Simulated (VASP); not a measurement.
# IO (rock salt type) (Fm-3m) in VASP: notebook

IO (rock salt type) is run at these levels: r2SCAN, PBE; tasks: single point.

Everything below comes from runs of VASP 6.6.1. Logs are shortened: lines on timing, memory, paths and dates and some standing lists are left out, and cuts for length are marked.

### 1 The cell of the first run

It takes space group Fm-3m (No. 225, cubic). The conventional cell has a = 5.247 Å, b = 5.247 Å, c = 5.247 Å, α = 90.00°, β = 90.00°, γ = 90.00°. Within 3.5 Å of I (site symmetry m-3m) lie 6 O at 2.62 Å. Within 3.5 Å of O (site symmetry m-3m) lie 6 I at 2.62 Å.

### 2 Single point, r2SCAN

Contents of POSCAR:

```
IO
1.0
    0.0000000000      2.6233837283      2.6233837283
    2.6233837283      0.0000000000      2.6233837283
    2.6233837283      2.6233837283      0.0000000000
I O
1 1
Direct
    0.0000000000      0.0000000000      0.0000000000
    0.5000000000      0.5000000000      0.5000000000
```

Contents of INCAR.step1:

```
PREC = Accurate
ENCUT = 660
ISMEAR = -1
SIGMA = 0.1
LREAL = False
LASPH = True
NELM = 120
NBANDS = 14
GGA = PE
ALGO = Normal
EDIFF = 1E-5
LWAVE = True
LCHARG = False
GGA_COMPAT = False
```

Contents of INCAR.step2:

```
PREC = Accurate
ENCUT = 660
EDIFF = 1E-6
ISMEAR = -1
SIGMA = 0.1
LREAL = False
LASPH = True
NELM = 120
ALGO = Normal
ISIF = 2
LWAVE = False
LCHARG = False
METAGGA = R2SCAN
LMIXTAU = True
NBANDS = 14
ISTART = 1
GGA_COMPAT = False
```

Contents of KPOINTS:

```
Automatic mesh
0
Gamma
  11 11 11
```

Potentials or basis: VASP PAW PBE potentials, release 64 (I, O).

Run with:

```sh
> cat potpaw_PBE.64/I/POTCAR potpaw_PBE.64/O/POTCAR > POTCAR
> cp INCAR.step1 INCAR
> mpirun -np 1 vasp_std > vasp.out
> cp INCAR.step2 INCAR
> mpirun -np 1 vasp_std > vasp.out
```

OUTCAR:

```text
PREC = Accurate
   ENCUT = 660
   EDIFF = 1E-6
   ISMEAR = -1
   LREAL = False
   LASPH = True
   NELM = 120
   ISIF = 2
   METAGGA = R2SCAN
   ISTART = 1

 ion  position               nearest neighbor table
   1  0.000  0.000  0.000-   2 2.62   2 2.62   2 2.62   2 2.62   2 2.62   2 2.62
   2  0.500  0.500  0.500-   1 2.62   1 2.62   1 2.62   1 2.62   1 2.62   1 2.62

  LATTYP: Found a face centered cubic cell.
 ALAT       =     5.2467674566

  Lattice vectors:

 A1 = (   0.0000000000,   2.6233837283,   2.6233837283)
 A2 = (   2.6233837283,   0.0000000000,   2.6233837283)
 A3 = (   2.6233837283,   2.6233837283,   0.0000000000)

Analysis of symmetry for initial positions (statically):
=====================================================================
 Subroutine PRICEL returns:
 Original cell was already a primitive cell.

 Routine SETGRP: Setting up the symmetry group for a
 face centered cubic supercell.

 Subroutine GETGRP returns: Found 48 space group operations
 (whereof 48 operations were pure point group operations)
 out of a pool of 48 trial point group operations.

The static configuration has the point symmetry O_h .

Analysis of symmetry for dynamics (positions and initial velocities):
=====================================================================
 Subroutine PRICEL returns:
 Original cell was already a primitive cell.

 Routine SETGRP: Setting up the symmetry group for a
 face centered cubic supercell.

 Subroutine GETGRP returns: Found 48 space group operations
 (whereof 48 operations were pure point group operations)
 out of a pool of 48 trial point group operations.

The dynamic configuration has the point symmetry O_h .

 Subroutine INISYM returns: Found 48 space group operations
 (whereof 48 operations are pure point group operations),
 and found     1 'primitive' translations

----------------------------------------------------------------------------------------

                                     Primitive cell

  volume of cell :      36.1090

  direct lattice vectors                    reciprocal lattice vectors
     0.000000000  2.623383728  2.623383728    -0.190593543  0.190593543  0.190593543
     2.623383728  0.000000000  2.623383728     0.190593543 -0.190593543  0.190593543
     2.623383728  2.623383728  0.000000000     0.190593543  0.190593543 -0.190593543

  length of vectors
     3.710024848  3.710024848  3.710024848     0.330117700  0.330117700  0.330117700

  position of ions in fractional coordinates (direct lattice)
     0.000000000  0.000000000  0.000000000
     0.500000000  0.500000000  0.500000000

  ion indices of the primitive-cell ions
   primitive index   ion index
                 1           1
                 2           2

----------------------------------------------------------------------------------------

 KPOINTS: Automatic mesh

Automatic generation of k-mesh.
 Grid dimensions read from file:
 generate k-points for:   11   11   11

 Generating k-lattice:

  Cartesian coordinates                     Fractional coordinates (reciprocal lattice)
    -0.017326686  0.017326686  0.017326686     0.090909091  0.000000000  0.000000000
     0.017326686 -0.017326686  0.017326686     0.000000000  0.090909091  0.000000000
     0.017326686  0.017326686 -0.017326686     0.000000000  0.000000000  0.090909091

  Length of vectors
     0.030010700  0.030010700  0.030010700

  Shift w.r.t. Gamma in fractional coordinates (k-lattice)
     0.000000000  0.000000000  0.000000000

 Subroutine IBZKPT returns following result:
 ===========================================

 Found     56 irreducible k-points:

 Following reciprocal coordinates:
            Coordinates               Weight
  0.000000  0.000000  0.000000      1.000000
  0.090909  0.000000  0.000000      8.000000
  0.181818  0.000000  0.000000      8.000000
  0.272727  0.000000  0.000000      8.000000
  0.363636  0.000000  0.000000      8.000000
  0.454545  0.000000  0.000000      8.000000
[... 16 lines left out ...]
 -0.272727  0.181818  0.000000     24.000000
 -0.181818  0.181818  0.000000     12.000000
 [... further k-points ...]
   k-points           NKPTS =     56   k-points in BZ     NKDIM =     56   number of bands    NBANDS=     14
   number of dos      NEDOS =    301   number of ions     NIONS =      2
   total plane-waves  NPLWV =  32768
   dimension x,y,z NGX =    32 NGY =   32 NGZ =   32
   dimension x,y,z NGXF=    64 NGYF=   64 NGZF=   64
   ions per type =               1   1
   NGX,Y,Z   is equivalent  to a cutoff of  14.34, 14.34, 14.34 a.u.
   NGXF,Y,Z  is equivalent  to a cutoff of  28.68, 28.68, 28.68 a.u.
 SYSTEM =  unknown system
   PREC   = accura    normal or accurate (medium, high low for compatibility)
   ISTART =      1    job   : 0-new  1-cont  2-samecut
   ICHARG =      0    charge: 1-file 2-atom 10-const
   ISPIN  =      1    spin polarized calculation?
   LNONCOLLINEAR =      F non collinear calculations
   LSORBIT =      F    spin-orbit coupling
   LASPH  =      T    aspherical Exc in radial PAW
   ENCUT  =  660.0 eV  48.51 Ry    6.96 a.u.   7.77  7.77  7.77*2*pi/ulx,y,z
   NELM   =    120;   NELMIN=  2; NELMDL=  0     # of ELM steps
   EDIFF  = 0.1E-05   stopping-criterion for ELM
   LREAL  =      F    real-space projection
   EDIFFG = 0.1E-04   stopping-criterion for IOM
   NSW    =      0    number of steps for IOM
   IBRION =     -1    ionic relax: 0-MD 1-quasi-New 2-CG
   NFREE  =      0    steps in history (QN), initial steepest desc. (CG)
   ISIF   =      2    stress and relaxation
   ISYM   =      2    0-nonsym 1-usesym 2-fastsym
   POTIM  = 0.5000    time-step for ionic-motion
   TEBEG  =    0.0;   TEEND  =   0.0 temperature during run
   PSTRESS=    0.0 pullay stress
   NELECT =      13.0000    total number of electrons
   NUPDOWN=      -1.0000    fix difference up-down
   EMIN   =  10.00;   EMAX   =-10.00  energy-range for DOS
   EFERMI =   0.00;   METHOD = LEGACY
   ISMEAR =    -1;   SIGMA  =   0.10  broadening in eV -4-tet -1-fermi 0-gaus
   EFERMI_NEDOS =   21; number of points for ismear=-14 and -15
   IALGO  =     38    algorithm
   IMIX   =      4    mixing-type and parameters
     AMIX     =   0.40;   BMIX     =  1.00
     AMIX_MAG =   1.60;   BMIX_MAG =  1.00
  volume/ion in A,a.u.               =      18.05       121.84
  Fermi-wavevector in a.u.,A,eV,Ry     =   1.164620  2.200812 18.454113  1.356339
  Thomas-Fermi vector in A             =   2.301155
   LORBIT       =      0    0 simple, 1 ext, 2 COOP (PROOUT), +10 PAW based schemes
   METAGGA = R2SCAN    functional components
   LHFCALC =     F    Hartree Fock is set to
   AEXX    =    0.0000 exact exchange contribution
   IVDW    =     0    specifies the selected vdW correction
   LEPSILON=     F    determine dielectric tensor
   LRPA    =     F    only Hartree local field effects (RPA)
 non-spin polarized calculation
  energy-cutoff  :      660.00
  volume of cell :       36.11
 maximum number of plane-waves:      1411
   NGX = 15   NGY = 15   NGZ = 15

 number of electron      13.0000001 magnetization

 Free energy of the ion-electron system (eV)
  ---------------------------------------------------
  ext. energy  EPLUGINS =         0.00000000
  ---------------------------------------------------
  free energy    TOTEN  =       -28.54289905 eV

  energy without entropy =      -28.48740117  energy(sigma->0) =      -28.51515011

 E-fermi :   6.7240     XC(G=0): -10.9580

 val. band max:        6.6486730421   @ k =  -0.3636   0.2727   0.0909
 cond. band min:       6.7308683918   @ k =  -0.4545   0.1818   0.0909
 fundamental gap:      0.0821953497
 Fermi energy:         6.7239608111

 k-point     1 :       0.0000    0.0000    0.0000
  band No.  band energies     occupation
      1     -13.3551      2.00000
      2      -6.3321      2.00000
      3       2.6614      2.00000
      4       2.6614      2.00000
      5       2.6614      2.00000
      6       7.6864      0.00013
      7       7.6864      0.00013
      8       7.6864      0.00013
      9      15.1758      0.00000
     10      15.1758      0.00000
     11      15.1758      0.00000
     12      16.9591      0.00000
     13      17.9593      0.00000
     14      18.5273      0.00000

 k-point     2 :       0.0909    0.0000    0.0000
  band No.  band energies     occupation
      1     -13.2988      2.00000
      2      -6.4031      2.00000
      3       2.6797      2.00000
      4       2.6859      2.00000
      5       2.6859      2.00000
      6       7.2899      0.00694
      7       7.4892      0.00095
      8       7.4892      0.00095
      9      14.8394      0.00000
     10      15.3827      0.00000
     11      15.3827      0.00000
     12      17.4134      0.00000
     13      18.7809      0.00000
     14      18.7809      0.00000

 k-point     3 :       0.1818    0.0000    0.0000
  band No.  band energies     occupation
      1     -13.1410      2.00000
      2      -6.6002      2.00000
      3       2.7226      2.00000
      4       2.7611      2.00000
      5       2.7611      2.00000
      6       6.3955      1.92782
      7       6.9878      0.13338
      8       6.9878      0.13337
      9      14.3975      0.00000
     10      15.9458      0.00000
     11      15.9458      0.00000
     12      18.5177      0.00000
     13      19.4665      0.00000
     14      19.4665      0.00000
[... 324 lines left out ...]
 k-point    23 :      -0.2727    0.1818    0.0000
  band No.  band energies     occupation
      1     -12.6582      2.00000
      2      -7.0098      2.00000
      3       1.2418      2.00000
      4       3.1966      2.00000
      5       3.6900      2.00000
      6       4.0439      2.00000
      7       5.6045      1.99997
      8       7.3703      0.00311
      9      15.0427      0.00000
     10      16.8807      0.00000
     11      17.2312      0.00000
     12      19.7577      0.00000
     13      21.1766      0.00000
     14      22.5016      0.00000

 k-point    24 :      -0.1818    0.1818    0.0000
  band No.  band energies     occupation
      1     -12.8535      2.00000
      2      -6.8615      2.00000
      3       1.6403      2.00000
      4       3.2666      2.00000
      5       3.5558      2.00000
      6       4.5838      2.00000
      7       5.8193      1.99976
      8       7.4987      0.00086
      9      14.6418      0.00000
     10      16.4519      0.00000
     11      16.8634      0.00000
     12      19.0882      0.00000
     13      20.6685      0.00000
     14      21.7663      0.00000

 [... further k-points ...]

------------------------ aborting loop because EDIFF is reached ----------------------------------------

  FORCE on cell =-STRESS in cart. coord.  units (eV):
  Direction    XX          YY          ZZ          XY          YZ          ZX
  --------------------------------------------------------------------------------------
  -------------------------------------------------------------------------------------
  Total        0.7167566      0.7167566      0.7167566      0.0000000     -0.0000000      0.0000000
  in kB       31.8029073     31.8029073     31.8029073      0.0000000     -0.0000000      0.0000000
  external PRESSURE =      31.8029073 kB  Pullay stress =       0.0000000 kB

 VOLUME and BASIS-vectors are now :
 -----------------------------------------------------------------------------
  energy-cutoff  :      660.00
  volume of cell :       36.11
      direct lattice vectors                 reciprocal lattice vectors
     0.000000000  2.623383728  2.623383728    -0.190593543  0.190593543  0.190593543
     2.623383728  0.000000000  2.623383728     0.190593543 -0.190593543  0.190593543
     2.623383728  2.623383728  0.000000000     0.190593543  0.190593543 -0.190593543

 POSITION                                       TOTAL-FORCE (eV/Angst)
 -----------------------------------------------------------------------------------
      0.00000      0.00000      0.00000         0.000000     -0.000000     -0.000000
      2.62338      2.62338      2.62338        -0.000000      0.000000      0.000000
 -----------------------------------------------------------------------------------
    total drift:                                0.000000     -0.000000      0.000000

  FREE ENERGIE OF THE ION-ELECTRON SYSTEM (eV)
  ---------------------------------------------------
  free  energy   TOTEN  =       -28.5428990535 eV

  energy  without entropy=      -28.4874011670  energy(sigma->0) =      -28.51515011
```

Run time: 95 s. Hardware: 1 thread of Intel Xeon 8481C, shared host; peak memory 0.21 GiB.

Results:

```
Free energy            : -28.5429 eV
Pressure               : 3.2 GPa
Band gap on the k mesh : zero (an odd number of electrons rules out a gap without spin polarisation)
```

Caveat: the cell stands under pressure; the PAW data sets were made with another functional, which shifts forces and pressure a little; spin-orbit coupling is left out, which moves the levels of the heavy elements; an odd number of electrons without spin polarisation forces a metal; a magnetic or distorted state may lie lower.

(Part 1 of 2 ends here.)

The gap in the log of VASP goes by the Fermi energy; the results here count the filled bands.